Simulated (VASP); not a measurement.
Crystal: C.

```
CELL_PARAMETERS angstrom
2.46698 0.00000 0.00000
-1.23349 2.13646 0.00000
0.00000 0.00000 12.07785
ATOMIC_POSITIONS crystal
C 0.00000 0.00000 0.25000
C 0.00000 0.00000 0.75000
C 0.33333 0.66667 0.25000
C 0.66667 0.33333 0.75000
```

```yaml
Program: VASP 6.6.1
Task: relaxation of cell and atoms
Functional: PBE
Potentials_or_basis: VASP PAW PBE potentials, release 64 (C)
Cutoff: 600 eV
k_mesh: 24 × 24 × 4
Occupations: gaussian, width 0.1 eV
Spin: no spin polarisation
```

At the start: pressure -0.1 GPa; volume 15.91 Å³/atom.

Task: Where does the relaxation end?

Result: Over 32 steps the energy falls by 6.3 meV/atom and the volume is 11.05 Å³/atom (-30.6 %); space group P6_3/mmc (No. 194, to 0.1 Å) before and after.

The path:
```
step  energy change (eV)  largest force (eV/Å)  pressure (GPa)  volume (Å³)
   1              0.0000                0.0000           -0.10        63.66
   2             -0.0001                0.0000           -0.01        63.57
   3             -0.0002                0.0000            0.22        63.29
   4             -0.0001                0.0000            0.71        62.75
   5             -0.0002                0.0000            0.48        63.05
   6             -0.0003                0.0000            0.35        63.17
   7             -0.0003                0.0000            0.35        63.16
   8             -0.0003                0.0000            0.34        63.13
   9             -0.0004                0.0000            0.34        63.08
  10             -0.0005                0.0000            0.32        62.98
  11             -0.0008                0.0000            0.27        62.78
  12             -0.0015                0.0000            0.25        62.38
  13             -0.0028                0.0000            0.15        61.57
  14             -0.0054                0.0000           -0.08        59.95
  15             -0.0107                0.0000           -0.54        56.70
  16             -0.0190                0.0000           -1.57        50.17
  17              0.0207                0.0000           -4.07        36.96
  18             -0.0197                0.0000           -1.71        49.33
  19             -0.0210                0.0000           -2.18        46.82
  20             -0.0212                0.0000           -2.20        46.67
  21             -0.0218                0.0000           -2.03        46.25
  22             -0.0228                0.0000           -1.85        45.40
  23             -0.0239                0.0000           -1.40        43.71
  24             -0.0239                0.0000           -1.34        43.45
  25             -0.0238                0.0000           -1.17        42.91
  26             -0.0239                0.0000           -1.33        43.21
  27             -0.0238                0.0000           -1.18        42.99
  28             -0.0239                0.0000           -1.28        43.10
  29             -0.0242                0.0000           -1.04        43.26
  30             -0.0250                0.0000           -0.52        43.76
  31             -0.0249                0.0000            0.51        44.74
  32             -0.0252                0.0000           -0.05        44.20
```

Final structure:
```yaml
crystal:
  lattice:
    - [2.46670, 0.00000, 0.00000]
    - [-1.23335, 2.13623, 0.00000]
    - [0.00000, 0.00000, 8.38723]
  atoms:
    - { symbol: C, position: [0.00000, 0.00000, 0.25000] }
    - { symbol: C, position: [0.00000, 0.00000, 0.75000] }
    - { symbol: C, position: [0.33333, 0.66667, 0.25000] }
    - { symbol: C, position: [0.66667, 0.33333, 0.75000] }
```

Caveat: the volume moved by over 15 % at a fixed basis, so the end points are rough; the relaxation moved the vacuum too, so the length across it says nothing of the material; this functional lacks dispersion, which binds layers or chains, so the pressure and a relaxed spacing across them are unreliable.

Run time: the PBE cell relaxation behind this (4 atoms in its input) took 61 min of wall time on one MPI rank of AMD EPYC 7R13. The command was `mpirun -np 1 vasp_std > vasp.out`. The host was shared, so the time is rough.
